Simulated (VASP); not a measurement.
# CuB3 (Pm-3n) in VASP: a series of runs

The runs below take CuB3 through single point, relaxation of cell and atoms, with PBE.

Program: VASP 6.6.1. These are calculated values, not measurements. Logs are shortened: lines on timing, memory, paths and dates and some standing lists are left out, and cuts for length are marked.

## 1. The cell of the first run

It takes space group Pm-3n (No. 223, cubic). Conventional cell: a = 4.056 Å, b = 4.056 Å, c = 4.056 Å, α = 90.00°, β = 90.00°, γ = 90.00°. Cu (site symmetry m-3) has 12 B at 2.27 Å within 3.0 Å. B (site symmetry -4m2) has 10 B at 2.03 to 2.48 Å and 4 Cu at 2.27 Å within 2.7 Å.

## 2. Single point, PBE

Input file INCAR:

```
PREC     = Accurate       # precision mode
ENCUT    = 600            # plane-wave cutoff, eV
EDIFF    = 1E-6           # SCF threshold, eV
ISMEAR   = 0              # smearing method
SIGMA    = 0.1            # smearing width, eV
LREAL    = False          # projectors in reciprocal space
LASPH    = True           # aspherical terms in the spheres
NELM     = 120            # most SCF steps
ALGO     = Normal         # electronic algorithm
ISIF     = 2              # what is computed and relaxed
LWAVE    = False          # write WAVECAR
LCHARG   = False          # write CHGCAR
GGA      = PE             # functional
NBANDS   = 30             # bands
GGA_COMPAT= False
```

Input file KPOINTS:

```
regular mesh
0
Gamma
  4 4 4
```

Input file POSCAR:

```
CuB3
1.0
    4.0564443751      0.0000000000      0.0000000000
    0.0000000000      4.0564443751      0.0000000000
    0.0000000000      0.0000000000      4.0564443751
Cu B
2 6
Direct
    0.0000000000      0.0000000000      0.0000000000
    0.5000000000      0.5000000000      0.5000000000
    0.0000000000      0.5000000000      0.2500000000
    0.0000000000      0.5000000000      0.7500000000
    0.2500000000      0.0000000000      0.5000000000
    0.7500000000      0.0000000000      0.5000000000
    0.5000000000      0.7500000000      0.0000000000
    0.5000000000      0.2500000000      0.0000000000
```

Potentials or basis: VASP PAW PBE potentials, release 64 (Cu, B).

Run with:

```bash
> cat potpaw_PBE.64/Cu/POTCAR potpaw_PBE.64/B/POTCAR > POTCAR
> mpirun -np 1 vasp_std > vasp.out
```

OUTCAR:

```text
PREC = Accurate
   ENCUT = 600
   EDIFF = 1E-6
   ISMEAR = 0
   LREAL = False
   LASPH = True
   NELM = 120
   ISIF = 2
   GGA = PE

 ion  position               nearest neighbor table
   1  0.000  0.000  0.000-   3 2.27   4 2.27   5 2.27   6 2.27   7 2.27   8 2.27   5 2.27   6 2.27
                             3 2.27   4 2.27   7 2.27   8 2.27
   2  0.500  0.500  0.500-   3 2.27   4 2.27   5 2.27   6 2.27   7 2.27   8 2.27   7 2.27   8 2.27
                             5 2.27   6 2.27   3 2.27   4 2.27
   3  0.000  0.500  0.250-   4 2.03   4 2.03   1 2.27   2 2.27   1 2.27   2 2.27
   4  0.000  0.500  0.750-   3 2.03   3 2.03   1 2.27   2 2.27   1 2.27   2 2.27
   5  0.250  0.000  0.500-   6 2.03   6 2.03   1 2.27   1 2.27   2 2.27   2 2.27
   6  0.750  0.000  0.500-   5 2.03   5 2.03   1 2.27   1 2.27   2 2.27   2 2.27
   7  0.500  0.750  0.000-   8 2.03   8 2.03   1 2.27   2 2.27   2 2.27   1 2.27
   8  0.500  0.250  0.000-   7 2.03   7 2.03   1 2.27   2 2.27   2 2.27   1 2.27

  LATTYP: Found a simple cubic cell.
 ALAT       =     4.0564443751

  Lattice vectors:

 A1 = (   4.0564443751,   0.0000000000,   0.0000000000)
 A2 = (   0.0000000000,   4.0564443751,   0.0000000000)
 A3 = (   0.0000000000,   0.0000000000,   4.0564443751)

Analysis of symmetry for initial positions (statically):
=====================================================================
 Subroutine PRICEL returns:
 Original cell was already a primitive cell.

 Routine SETGRP: Setting up the symmetry group for a
 simple cubic supercell.

 Subroutine GETGRP returns: Found 48 space group operations
 (whereof 24 operations were pure point group operations)
 out of a pool of 48 trial point group operations.

The static configuration has the point symmetry T_h .
 The point group associated with its full space group is O_h .

Analysis of symmetry for dynamics (positions and initial velocities):
=====================================================================
 Subroutine PRICEL returns:
 Original cell was already a primitive cell.

 Routine SETGRP: Setting up the symmetry group for a
 simple cubic supercell.

 Subroutine GETGRP returns: Found 48 space group operations
 (whereof 24 operations were pure point group operations)
 out of a pool of 48 trial point group operations.

The dynamic configuration has the point symmetry T_h .
[... 98 lines left out ...]
   LREAL  =      F    real-space projection
   EDIFFG = 0.1E-04   stopping-criterion for IOM
   NSW    =      0    number of steps for IOM
   IBRION =     -1    ionic relax: 0-MD 1-quasi-New 2-CG
   NFREE  =      0    steps in history (QN), initial steepest desc. (CG)
   ISIF   =      2    stress and relaxation
   ISYM   =      2    0-nonsym 1-usesym 2-fastsym
   POTIM  = 0.5000    time-step for ionic-motion
   TEBEG  =    0.0;   TEEND  =   0.0 temperature during run
   PSTRESS=    0.0 pullay stress
   NELECT =      40.0000    total number of electrons
   NUPDOWN=      -1.0000    fix difference up-down
   EMIN   =  10.00;   EMAX   =-10.00  energy-range for DOS
   EFERMI =   0.00;   METHOD = LEGACY
   ISMEAR =     0;   SIGMA  =   0.10  broadening in eV -4-tet -1-fermi 0-gaus
   EFERMI_NEDOS =   21; number of points for ismear=-14 and -15
   IALGO  =     38    algorithm
   IMIX   =      4    mixing-type and parameters
     AMIX     =   0.40;   BMIX     =  1.00
     AMIX_MAG =   1.60;   BMIX_MAG =  1.00
  volume/ion in A,a.u.               =       8.34        56.30
  Fermi-wavevector in a.u.,A,eV,Ry     =   1.380223  2.608244 25.919315  1.905016
  Thomas-Fermi vector in A             =   2.505120
   LORBIT       =      0    0 simple, 1 ext, 2 COOP (PROOUT), +10 PAW based schemes
   GGA     = PE    functional components
   LHFCALC =     F    Hartree Fock is set to
   AEXX    =    0.0000 exact exchange contribution
   IVDW    =     0    specifies the selected vdW correction
   LEPSILON=     F    determine dielectric tensor
   LRPA    =     F    only Hartree local field effects (RPA)
 non-spin polarized calculation
 Gauss-broadening in eV      SIGMA  =   0.10
  energy-cutoff  :      600.00
  volume of cell :       66.75
 maximum number of plane-waves:      2272
   NGX = 17   NGY = 17   NGZ = 17

 number of electron      39.9999970 magnetization

 Free energy of the ion-electron system (eV)
  ---------------------------------------------------
  ext. energy  EPLUGINS =         0.00000000
  ---------------------------------------------------
  free energy    TOTEN  =       -37.67622404 eV

  energy without entropy =      -37.65230180  energy(sigma->0) =      -37.66426292

 E-fermi :   8.4120     XC(G=0): -12.4283

 val. band max:        8.3281190420   @ k =   0.2500   0.2500   0.0000
 cond. band min:       8.4473630288   @ k =   0.5000   0.2500   0.2500
 fundamental gap:      0.1192439868
 Fermi energy:         8.4120480394

 k-point     1 :       0.0000    0.0000    0.0000
  band No.  band energies     occupation
      1      -6.6190      2.00000
      2      -0.8035      2.00000
      3      -0.8035      2.00000
      4       1.1385      2.00000
      5       1.1385      2.00000
      6       1.1385      2.00000
[... 319 lines left out ...]
     29      13.7309      0.00000
     30      13.7309      0.00000

------------------------ aborting loop because EDIFF is reached ----------------------------------------

  FORCE on cell =-STRESS in cart. coord.  units (eV):
  Direction    XX          YY          ZZ          XY          YZ          ZX
  --------------------------------------------------------------------------------------
  -------------------------------------------------------------------------------------
  Total       -5.1032820     -5.1032820     -5.1032820     -0.0000000      0.0000000      0.0000000
  in kB     -122.4964692   -122.4964692   -122.4964692     -0.0000000      0.0000000      0.0000000
  external PRESSURE =    -122.4964692 kB  Pullay stress =       0.0000000 kB

 VOLUME and BASIS-vectors are now :
 -----------------------------------------------------------------------------
  energy-cutoff  :      600.00
  volume of cell :       66.75
      direct lattice vectors                 reciprocal lattice vectors
     4.056444375  0.000000000  0.000000000     0.246521315  0.000000000  0.000000000
     0.000000000  4.056444375  0.000000000     0.000000000  0.246521315  0.000000000
     0.000000000  0.000000000  4.056444375     0.000000000  0.000000000  0.246521315

 POSITION                                       TOTAL-FORCE (eV/Angst)
 -----------------------------------------------------------------------------------
      0.00000      0.00000      0.00000        -0.000000     -0.000000     -0.000000
      2.02822      2.02822      2.02822        -0.000000     -0.000000     -0.000000
      0.00000      2.02822      1.01411        -0.000000     -0.000000      0.000000
      0.00000      2.02822      3.04233         0.000000      0.000000     -0.000000
      1.01411      0.00000      2.02822         0.000000      0.000000      0.000000
      3.04233      0.00000      2.02822        -0.000000      0.000000     -0.000000
      2.02822      3.04233      0.00000         0.000000     -0.000000      0.000000
      2.02822      1.01411      0.00000        -0.000000      0.000000     -0.000000
 -----------------------------------------------------------------------------------
    total drift:                                0.000000      0.000000     -0.000000

  FREE ENERGIE OF THE ION-ELECTRON SYSTEM (eV)
  ---------------------------------------------------
  free  energy   TOTEN  =       -37.6762240383 eV

  energy  without entropy=      -37.6523018022  energy(sigma->0) =      -37.66426292
```

It took 27 s on 1 thread of Intel Xeon (Emerald Rapids), shared host; peak memory 0.18 GiB.

What came out:

* Free energy: -37.6762 eV
* Pressure: -12.2 GPa
* Band gap on the k mesh: zero (bands 20 and 21 overlap by 4.72 eV)

Levels at points of the mesh, in eV from the Fermi level:
```csv
k point,band 17,band 18,band 19,band 20,band 21,band 22,band 23,band 24
"(0.00, 0.00, 0.00)",-2.81,-0.77,-0.77,0.75,0.75,0.75,1.26,1.26
"(0.50, 0.00, 0.00)",-3.02,-3.02,-2.44,-2.44,1.82,1.82,2.74,2.74
"(0.50, 0.50, 0.00)",-3.38,-3.38,-1.02,-0.51,-0.51,0.31,2.69,3.61
"(0.50, 0.50, 0.50)",-4.39,-4.39,3.64,3.64,3.64,3.64,3.64,3.64
```

Caveat: the k points lie up to 0.39 Å⁻¹ apart, too coarse for converged energies and pressures of a metal.

## 3. Relaxation of cell and atoms, PBE

Input file INCAR:

```
SYSTEM = CuB3
PREC = Accurate
ENCUT = 600
EDIFF = 1E-7
ISMEAR = 0
SIGMA = 0.1
LREAL = .False.
LASPH = .True.
NELM = 120
ALGO = Normal
ISIF = 3
LWAVE = .False.
LCHARG = .False.
GGA = PE
IBRION = 2
NSW = 90
EDIFFG = -0.04
GGA_COMPAT = .False.
NELMIN = 4
```

Input file KPOINTS:

```
Automatic mesh
0
Gamma
  4 4 4
  0 0 0
```

POSCAR is that of step 2.

Potentials or basis: VASP PAW PBE potentials, release 64 (Cu, B).

Run with:

```bash
> cat potpaw_PBE.64/Cu/POTCAR potpaw_PBE.64/B/POTCAR > POTCAR
> mpirun -np 1 vasp_std > vasp.out
```

It took 50 s on 1 thread of Intel Xeon (Emerald Rapids), shared host; peak memory 0.19 GiB.

It converged, with:

```
Free energy                           : -37.8430 eV
Relaxed volume                        : 7.83 Å³/atom
Relaxed cell                          : a = 3.971 Å, b = 3.971 Å, c = 3.971 Å, α = 90.00°, β = 90.00°, γ = 90.00°
Space group after relaxing (to 0.1 Å) : Pm-3n (No. 223)
Energy gained by relaxing             : 20.8 meV/atom
Ionic steps                           : 3
Pressure after relaxing               : 0.0 GPa
Band gap on the k mesh                : zero (bands 20 and 21 overlap by 4.78 eV)
```

The path:
```
step  energy change (eV)  largest force (eV/Å)  pressure (GPa)  volume (Å³)
   1              0.0000                0.0000          -12.21        66.75
   2             -0.1292                0.0000            6.77        60.79
   3             -0.1668                0.0000            0.01        62.61
```

Final structure:
```
CELL_PARAMETERS angstrom
3.97074 0.00000 0.00000
0.00000 3.97074 0.00000
0.00000 0.00000 3.97074
ATOMIC_POSITIONS crystal
Cu 0.00000 0.00000 0.00000
Cu 0.50000 0.50000 0.50000
B 0.00000 0.50000 0.25000
B 0.00000 0.50000 0.75000
B 0.25000 0.00000 0.50000
B 0.75000 0.00000 0.50000
B 0.50000 0.75000 0.00000
B 0.50000 0.25000 0.00000
```

Levels at points of the mesh, in eV from the Fermi level:
| k point | band 16 | band 17 | band 18 | band 19 | band 20 | band 21 | band 22 | band 23 | band 24 | band 25 |
| --- | --- | --- | --- | --- | --- | --- | --- | --- | --- | --- |
| (0.00, 0.00, 0.00) | -2.98 | -2.98 | -0.73 | -0.73 | 0.88 | 0.88 | 0.88 | 1.17 | 1.17 | 1.17 |
| (0.50, 0.00, 0.00) | -3.74 | -3.24 | -3.24 | -2.51 | -2.51 | 1.87 | 1.87 | 2.72 | 2.72 | 3.13 |
| (0.50, 0.50, 0.00) | -4.12 | -3.73 | -3.73 | -1.16 | -0.53 | -0.53 | 0.50 | 2.81 | 3.63 | 4.04 |
| (0.50, 0.50, 0.50) | -4.71 | -4.71 | -4.71 | 3.74 | 3.74 | 3.74 | 3.74 | 3.74 | 3.74 | 5.32 |

Caveat: the k points lie up to 0.40 Å⁻¹ apart in the final cell, too coarse for converged energies and pressures of a metal.

[end of part 1 of 2]

The gap in the log of VASP goes by the Fermi energy; the results here count the filled bands.